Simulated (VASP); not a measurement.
# RbBr (P1) in VASP: notebook

The runs below take RbBr through single point, with r2SCAN.

All numbers are computed with VASP 6.6.1; they aren't measurements. Logs are shortened: lines on timing, memory, paths and dates and some standing lists are left out, and cuts for length are marked.

**1. The cell of the first run**

The typed cell holds 16 atoms: a = 9.789 Å, b = 9.789 Å, c = 9.789 Å, α = 60.00°, β = 60.00°, γ = 60.00°.

**2. Single point, r2SCAN**

Contents of POSCAR:

```
RbBr
1.0
    0.0000000000      6.9216522145      6.9216522145
    6.9216522145      0.0000000000      6.9216522145
    6.9216522145      6.9216522145      0.0000000000
Rb Br
8 8
Direct
    0.0021708690     -0.0014781153     -0.0043758338
    0.0015732515      0.0063463894      0.4935755791
   -0.0025379778      0.4938484186      0.0122074900
   -0.0042440734      0.4941928450      0.5023283303
    0.4971531209     -0.0008398284      0.0003705763
    0.4984408914     -0.0061584285      0.5004811557
    0.5035395296      0.5050266023     -0.0050646145
    0.4969296193      0.5082611624      0.4957686248
    0.2444902528      0.2538214064      0.2524996122
    0.2551635715      0.2491576356      0.7521992349
    0.2490947171      0.7509026514      0.2504750233
    0.2430592361      0.7583041357      0.7481010804
    0.7504357831      0.2558777074      0.2546035896
    0.7507978354      0.2430212394      0.7470904836
    0.7559525295      0.7432207428      0.2570056173
    0.7584666691      0.7465510170      0.7430619656
```

Contents of INCAR.step1:

```
PREC = Accurate ; ENCUT = 440
ISMEAR = -1 ; SIGMA = 0.02
LREAL = F ; LASPH = T
NELM = 120 ; NBANDS = 78
GGA = PE ; ALGO = Normal
EDIFF = 1E-5 ; LWAVE = T
LCHARG = F ; GGA_COMPAT = F
```

Contents of INCAR.step2:

```
PREC = Accurate ; ENCUT = 440
EDIFF = 1E-6 ; ISMEAR = -1
SIGMA = 0.02 ; LREAL = F
LASPH = T ; NELM = 120
ALGO = Normal ; ISIF = 2
LWAVE = F ; LCHARG = F
METAGGA = R2SCAN ; LMIXTAU = T
NBANDS = 78 ; ISTART = 1
GGA_COMPAT = F
```

Contents of KPOINTS:

```
Automatic mesh
0
Gamma
  2 2 2
```

Potentials or basis: VASP PAW PBE potentials, release 64 (Rb_sv, Br).

The run is started by

```
cat potpaw_PBE.64/Rb_sv/POTCAR potpaw_PBE.64/Br/POTCAR > POTCAR
cp INCAR.step1 INCAR
mpirun -np 1 vasp_std > vasp.out
cp INCAR.step2 INCAR
mpirun -np 1 vasp_std > vasp.out
```

OUTCAR:

```text
PREC = Accurate
   ENCUT = 440
   EDIFF = 1E-6
   ISMEAR = -1
   LREAL = F
   LASPH = T
   NELM = 120
   ISIF = 2
   METAGGA = R2SCAN
   ISTART = 1

 ion  position               nearest neighbor table
   1  0.002  0.999  0.996-  12 3.38  14 3.46  15 3.47  11 3.47  10 3.49  13 3.57   4 4.84   6 4.85
                             7 4.87   5 4.87   2 4.88   3 4.88   3 4.91   2 4.91   5 4.92   7 4.92
   2  0.002  0.006  0.494-  13 3.39  14 3.39   9 3.39  12 3.43  11 3.45  16 3.48   3 4.74   4 4.79
                             6 4.84   5 4.84   8 4.86   1 4.88   1 4.91   8 4.93   5 4.95   6 4.95
   3  0.997  0.494  0.012-  13 3.36   9 3.37  15 3.42  10 3.49  16 3.52  12 3.53   2 4.74   4 4.79
                             8 4.82   7 4.87   5 4.87   1 4.88   1 4.91   5 4.92   7 4.93   8 4.97
   4  0.996  0.494  0.502-  15 3.36   9 3.39  16 3.41  14 3.43  10 3.53  11 3.53   2 4.79   3 4.79
                             7 4.82   1 4.84   8 4.85   6 4.88   6 4.91   8 4.94   1 4.95   7 4.97
   5  0.497  0.999  0.000-  10 3.39  11 3.44  14 3.44   9 3.51  16 3.53  15 3.57   8 4.83   7 4.83
                             2 4.84   3 4.87   1 4.87   6 4.88   6 4.91   1 4.92   3 4.92   2 4.95
   6  0.498  0.994  0.500-  12 3.40  15 3.42   9 3.48  16 3.48  10 3.51  13 3.56   8 4.78   7 4.81
                             2 4.84   1 4.85   5 4.88   4 4.88   4 4.91   5 4.91   1 4.94   2 4.95
   7  0.504  0.505  0.995-  16 3.44  11 3.47  13 3.51  12 3.51  14 3.53   9 3.53   6 4.81   4 4.82
                             5 4.83   3 4.87   1 4.87   8 4.89   8 4.90   1 4.92   3 4.93   5 4.96
   8  0.497  0.508  0.496-  11 3.41  13 3.42  15 3.42  10 3.47  12 3.48  14 3.50   6 4.78   3 4.82
                             5 4.83   4 4.85   2 4.86   7 4.89   7 4.90   2 4.93   4 4.94   5 4.96
   9  0.244  0.254  0.252-   3 3.37   4 3.39   2 3.39   6 3.48   5 3.51   7 3.53
  10  0.255  0.249  0.752-   5 3.39   8 3.47   1 3.49   3 3.49   6 3.51   4 3.53
  11  0.249  0.751  0.250-   8 3.41   5 3.44   2 3.45   7 3.47   1 3.47   4 3.53
  12  0.243  0.758  0.748-   1 3.38   6 3.40   2 3.43   8 3.48   7 3.51   3 3.53
  13  0.750  0.256  0.255-   3 3.36   2 3.39   8 3.42   7 3.51   6 3.56   1 3.57
  14  0.751  0.243  0.747-   2 3.39   4 3.43   5 3.44   1 3.46   8 3.50   7 3.53
  15  0.756  0.743  0.257-   4 3.36   3 3.42   6 3.42   8 3.42   1 3.47   5 3.57
  16  0.758  0.747  0.743-   4 3.41   7 3.44   6 3.48   2 3.48   3 3.52   5 3.53

  LATTYP: Found a face centered cubic cell.
 ALAT       =    13.8433044290

  Lattice vectors:

 A1 = (   0.0000000000,   6.9216522145,   6.9216522145)
 A2 = (   6.9216522145,   0.0000000000,   6.9216522145)
 A3 = (   6.9216522145,   6.9216522145,   0.0000000000)

Analysis of symmetry for initial positions (statically):
=====================================================================
 Subroutine PRICEL returns:
 Original cell was already a primitive cell.

 Routine SETGRP: Setting up the symmetry group for a
 face centered cubic supercell.

 Subroutine GETGRP returns: Found  1 space group operations
[... 142 lines left out ...]
   EFERMI =   0.00;   METHOD = LEGACY
   ISMEAR =    -1;   SIGMA  =   0.02  broadening in eV -4-tet -1-fermi 0-gaus
   EFERMI_NEDOS =   21; number of points for ismear=-14 and -15
   IALGO  =     38    algorithm
   IMIX   =      4    mixing-type and parameters
     AMIX     =   0.40;   BMIX     =  1.00
     AMIX_MAG =   1.60;   BMIX_MAG =  1.00
  volume/ion in A,a.u.               =      41.45       279.73
  Fermi-wavevector in a.u.,A,eV,Ry     =   0.946074  1.787820 12.177973  0.895056
  Thomas-Fermi vector in A             =   2.074037
   LORBIT       =      0    0 simple, 1 ext, 2 COOP (PROOUT), +10 PAW based schemes
   METAGGA = R2SCAN    functional components
   LHFCALC =     F    Hartree Fock is set to
   AEXX    =    0.0000 exact exchange contribution
   IVDW    =     0    specifies the selected vdW correction
   LEPSILON=     F    determine dielectric tensor
   LRPA    =     F    only Hartree local field effects (RPA)
 non-spin polarized calculation
  energy-cutoff  :      440.00
  volume of cell :      663.22
 maximum number of plane-waves:     13888
 NGX is ok and might be reduce to    70

 number of electron     128.0000005 magnetization

 Free energy of the ion-electron system (eV)
  ---------------------------------------------------
  ext. energy  EPLUGINS =         0.00000000
  ---------------------------------------------------
  free energy    TOTEN  =      -249.17669380 eV

  energy without entropy =     -249.17669380  energy(sigma->0) =     -249.17669380

 E-fermi :  -1.7343     XC(G=0):  -7.5034

 val. band max:       -2.2580157871   @ k =   0.0000   0.0000   0.0000
 cond. band min:       2.6233130997   @ k =   0.0000   0.0000   0.0000
 fundamental gap:      4.8813288868
 Fermi energy:        -1.7343333366

 k-point     1 :       0.0000    0.0000    0.0000
  band No.  band energies     occupation
      1     -27.5863      2.00000
      2     -27.5273      2.00000
      3     -27.5159      2.00000
      4     -27.5118      2.00000
      5     -27.4446      2.00000
      6     -27.4384      2.00000
[... 621 lines left out ...]
     75       5.2635      0.00000
     76       5.2850      0.00000
 [bands above 76 left out]

------------------------ aborting loop because EDIFF is reached ----------------------------------------

  FORCE on cell =-STRESS in cart. coord.  units (eV):
  Direction    XX          YY          ZZ          XY          YZ          ZX
  --------------------------------------------------------------------------------------
  -------------------------------------------------------------------------------------
  Total        0.3290348      0.3514476      0.3005453     -0.0098946     -0.0013938     -0.0139379
  in kB        0.7948644      0.8490081      0.7260411     -0.0239028     -0.0033672     -0.0336704
  external PRESSURE =       0.7899712 kB  Pullay stress =       0.0000000 kB

 VOLUME and BASIS-vectors are now :
 -----------------------------------------------------------------------------
  energy-cutoff  :      440.00
  volume of cell :      663.22
      direct lattice vectors                 reciprocal lattice vectors
     0.000000000  6.921652214  6.921652214    -0.072237088  0.072237088  0.072237088
     6.921652214  0.000000000  6.921652214     0.072237088 -0.072237088  0.072237088
     6.921652214  6.921652214  0.000000000     0.072237088  0.072237088 -0.072237088

 POSITION                                       TOTAL-FORCE (eV/Angst)
 -----------------------------------------------------------------------------------
     13.80279      6.90639      6.92645         0.118948      0.017594      0.004112
      3.46029      3.42725      0.05482        -0.039450      0.025963     -0.118912
      3.50274      6.98858     10.32233        -0.075099     -0.128433      0.140519
      6.89757     10.36922     10.31291         0.040426      0.131556      0.090052
      6.91840      3.44369     10.35696        -0.031299      0.065755      0.039551
     10.34318      6.91419     10.32906         0.084384      0.021853      0.133693
[... 8 lines left out ...]
      6.92322      7.01134     10.37676         0.016037     -0.159529      0.029687
     10.31058     10.39306     10.41721         0.093861      0.008077     -0.032719
 -----------------------------------------------------------------------------------
    total drift:                               -0.000250      0.001665      0.001115

  FREE ENERGIE OF THE ION-ELECTRON SYSTEM (eV)
  ---------------------------------------------------
  free  energy   TOTEN  =      -249.1766938013 eV

  energy  without entropy=     -249.1766938013  energy(sigma->0) =     -249.17669380
```

OUTCAR.step1:

```text
PREC = Accurate
   ENCUT = 440
   ISMEAR = -1
   LREAL = F
   LASPH = T
[... 889 lines left out ...]
      6.91840      3.44369     10.35696        -0.030113      0.058802      0.037642
     10.34318      6.91419     10.32906         0.079234      0.020828      0.125093
[... 8 lines left out ...]
      6.92322      7.01134     10.37676         0.018503     -0.154850      0.030502
     10.31058     10.39306     10.41721         0.089124      0.008164     -0.035537
 -----------------------------------------------------------------------------------
    total drift:                                0.000248     -0.000034      0.000220

  FREE ENERGIE OF THE ION-ELECTRON SYSTEM (eV)
  ---------------------------------------------------
  free  energy   TOTEN  =       -48.8079249377 eV

  energy  without entropy=      -48.8079249377  energy(sigma->0) =      -48.80792494
```

OSZICAR.step1:

```text
N       E                     dE             d eps       ncg     rms          rms(c)
DAV:   1     0.913274440472E+03    0.91327E+03   -0.49085E+04  1248   0.121E+03
DAV:   2     0.480410220616E+02   -0.86523E+03   -0.84313E+03  1680   0.260E+02
DAV:   3    -0.481374675718E+02   -0.96178E+02   -0.95974E+02  1568   0.869E+01
DAV:   4    -0.504841079163E+02   -0.23466E+01   -0.23433E+01  1578   0.160E+01
DAV:   5    -0.506311402049E+02   -0.14703E+00   -0.14702E+00  1872   0.285E+00    0.784E+00
DAV:   6    -0.488392642656E+02    0.17919E+01   -0.34571E+00  1398   0.375E+00    0.549E+00
DAV:   7    -0.486987677253E+02    0.14050E+00   -0.17855E+00  1572   0.272E+00    0.260E+00
DAV:   8    -0.487923119017E+02   -0.93544E-01   -0.21272E-01  1576   0.111E+00    0.340E-01
DAV:   9    -0.488042426524E+02   -0.11931E-01   -0.40836E-02  1394   0.444E-01    0.200E-01
DAV:  10    -0.488075237500E+02   -0.32811E-02   -0.66792E-03  1576   0.220E-01    0.263E-02
DAV:  11    -0.488078484295E+02   -0.32468E-03   -0.56373E-04  1650   0.596E-02    0.146E-02
DAV:  12    -0.488079216995E+02   -0.73270E-04   -0.11073E-04  1176   0.308E-02    0.557E-03
DAV:  13    -0.488079249377E+02   -0.32382E-05   -0.54535E-06   944   0.752E-03
   1 F= -.48807925E+02 E0= -.48807925E+02  d E =-.212292E-12
```

Wall time 64 min (1 thread of Oxide Virtual Turin-like, shared host); peak memory 0.84 GiB.

What came out:

```
Free energy            : -249.1767 eV
Pressure               : 0.1 GPa
Largest force          : 0.205 eV/Å
Band gap on the k mesh : 4.88 eV
```

Forces in eV/Å, atoms in the order of the input:
```
Rb   0.119  0.018  0.004
Rb  -0.039  0.026 -0.119
Rb  -0.075 -0.128  0.141
Rb   0.040  0.132  0.090
Rb  -0.031  0.066  0.040
Rb   0.084  0.022  0.134
Rb  -0.022  0.009 -0.071
Rb   0.018  0.060 -0.090
Br  -0.101  0.089  0.098
Br  -0.016 -0.076 -0.044
Br  -0.042 -0.041 -0.015
Br  -0.071  0.087 -0.048
Br  -0.108 -0.114 -0.122
Br   0.133  0.002  0.006
Br   0.016 -0.160  0.030
Br   0.094  0.008 -0.033
```

Levels at points of the mesh, in eV from the valence-band top:
```tsv
k point	band 62	band 63	band 64	band 65	band 66	band 67
(0.00, 0.00, 0.00)	0.00	0.00	0.00	4.88	6.08	6.09
(0.50, 0.00, 0.00)	-0.16	-0.15	-0.15	6.08	6.12	6.86
(0.00, 0.50, 0.00)	-0.16	-0.16	-0.15	6.09	6.10	6.88
(0.00, 0.00, 0.50)	-0.19	-0.15	-0.13	6.08	6.12	6.87
(0.50, 0.50, 0.50)	-0.20	-0.13	-0.12	6.08	6.12	6.87
(0.50, 0.50, 0.00)	-0.11	-0.09	-0.08	6.20	6.27	6.68
(0.00, 0.50, 0.50)	-0.10	-0.09	-0.09	6.23	6.24	6.73
(0.50, 0.00, 0.50)	-0.10	-0.10	-0.09	6.23	6.24	6.73
```

Caveat: the PAW data sets were made with another functional, which shifts forces and pressure a little.

**3. Single point, r2SCAN**

This run uses another cell than the first one, of 41.83 Å³/atom.

Contents of POSCAR:

```
RbBr
1.0
    0.0000000000      6.9425310000      6.9425310000
    6.9425310000      0.0000000000      6.9425310000
    6.9425310000      6.9425310000      0.0000000000
Rb Br
8 8
Direct
   -0.0095282974      0.0024488908      0.0007395718
    0.0033375436      0.0002306075      0.4909497703
   -0.0012775600      0.4983563631     -0.0034623540
    0.0031500760      0.4939197967      0.5029572788
    0.4997633428      0.0022076243      0.0006409046
    0.5011493647      0.0021574264      0.5003895553
    0.4969619149      0.4948044884      0.0040389449
    0.4948630406      0.5052624180      0.4995198437
    0.2536895406      0.2553873364      0.2423956767
    0.2545195693      0.2543131604      0.7496588780
    0.2546857911      0.7483410589      0.2527739523
    0.2441407896      0.7453591493      0.7520981901
    0.7521339120      0.2501201651      0.2520226413
    0.7480542759      0.2502077412      0.7547506810
    0.7450942603      0.7495044675      0.2601234334
    0.7557760995      0.7503972254      0.7430774166
```

Contents of INCAR.step1:

```
  PREC = Accurate
  ENCUT = 440
  ISMEAR = -1
  SIGMA = 0.026
  LREAL = F
  LASPH = T
  NELM = 120
  NBANDS = 78
  GGA = PE
  ALGO = Normal
  EDIFF = 1E-5
  LWAVE = T
  LCHARG = F
  GGA_COMPAT = F
```

Contents of INCAR.step2:

```
  PREC = Accurate
  ENCUT = 440
  EDIFF = 1E-6
  ISMEAR = -1
  SIGMA = 0.026
  LREAL = F
  LASPH = T
  NELM = 120
  ALGO = Normal
  ISIF = 2
  LWAVE = F
  LCHARG = F
  METAGGA = R2SCAN
  LMIXTAU = T
  NBANDS = 78
  ISTART = 1
  GGA_COMPAT = F
```

KPOINTS is that of step 2.

Potentials or basis: VASP PAW PBE potentials, release 64 (Rb_sv, Br).

The run is started by

```
cat potpaw_PBE.64/Rb_sv/POTCAR potpaw_PBE.64/Br/POTCAR > POTCAR
cp INCAR.step1 INCAR
mpirun -np 1 vasp_std > vasp.out
cp INCAR.step2 INCAR
mpirun -np 1 vasp_std > vasp.out
```

Wall time 44 min (1 thread of Oxide Virtual Turin-like, shared host); peak memory 0.85 GiB.

It converged, with:

```yaml
Free_energy: -249.1928 eV
Pressure: -0.1 GPa
Largest_force: 0.163 eV/Å
Band_gap_on_the_k_mesh: 4.86 eV
```

Forces in eV/Å, atoms in the order of the input:
```
Rb  -0.050  0.125  0.048
Rb   0.098  0.068  0.002
Rb   0.097  0.013  0.012
Rb   0.014 -0.044  0.030
Rb  -0.072  0.025 -0.013
Rb   0.021 -0.002 -0.065
Rb   0.041 -0.034  0.155
Rb  -0.032  0.107  0.025
Br   0.026  0.038 -0.125
Br  -0.064 -0.021 -0.126
Br  -0.057 -0.134 -0.022
Br   0.083  0.011  0.107
Br  -0.009 -0.069 -0.026
Br  -0.075 -0.051  0.021
Br  -0.081 -0.030  0.046
Br   0.060 -0.003 -0.067
```

Levels at points of the mesh, in eV from the valence-band top:
| k point | band 60 | band 61 | band 62 | band 63 | band 64 | band 65 | band 66 | band 67 | band 68 | band 69 |
| --- | --- | --- | --- | --- | --- | --- | --- | --- | --- | --- |
| (0.00, 0.00, 0.00) | -0.15 | -0.15 | 0.00 | 0.00 | 0.00 | 4.86 | 6.10 | 6.10 | 6.10 | 7.18 |
| (0.50, 0.00, 0.00) | -0.22 | -0.16 | -0.16 | -0.16 | -0.14 | 6.06 | 6.08 | 6.88 | 6.89 | 6.91 |
| (0.00, 0.50, 0.00) | -0.21 | -0.20 | -0.19 | -0.13 | -0.13 | 6.05 | 6.09 | 6.87 | 6.88 | 6.89 |
| (0.00, 0.00, 0.50) | -0.21 | -0.18 | -0.17 | -0.15 | -0.13 | 6.06 | 6.08 | 6.88 | 6.89 | 6.91 |
| (0.50, 0.50, 0.50) | -0.22 | -0.18 | -0.16 | -0.15 | -0.15 | 6.06 | 6.08 | 6.88 | 6.90 | 6.90 |
| (0.50, 0.50, 0.00) | -0.23 | -0.10 | -0.10 | -0.09 | -0.09 | 6.21 | 6.21 | 6.73 | 6.77 | 7.14 |
| (0.00, 0.50, 0.50) | -0.22 | -0.10 | -0.10 | -0.09 | -0.08 | 6.21 | 6.21 | 6.72 | 6.78 | 7.14 |
| (0.50, 0.00, 0.50) | -0.21 | -0.10 | -0.10 | -0.09 | -0.09 | 6.20 | 6.22 | 6.73 | 6.77 | 7.13 |

Caveat: the atoms stand as in a frame of molecular dynamics; the PAW data sets were made with another functional, which shifts forces and pressure a little.
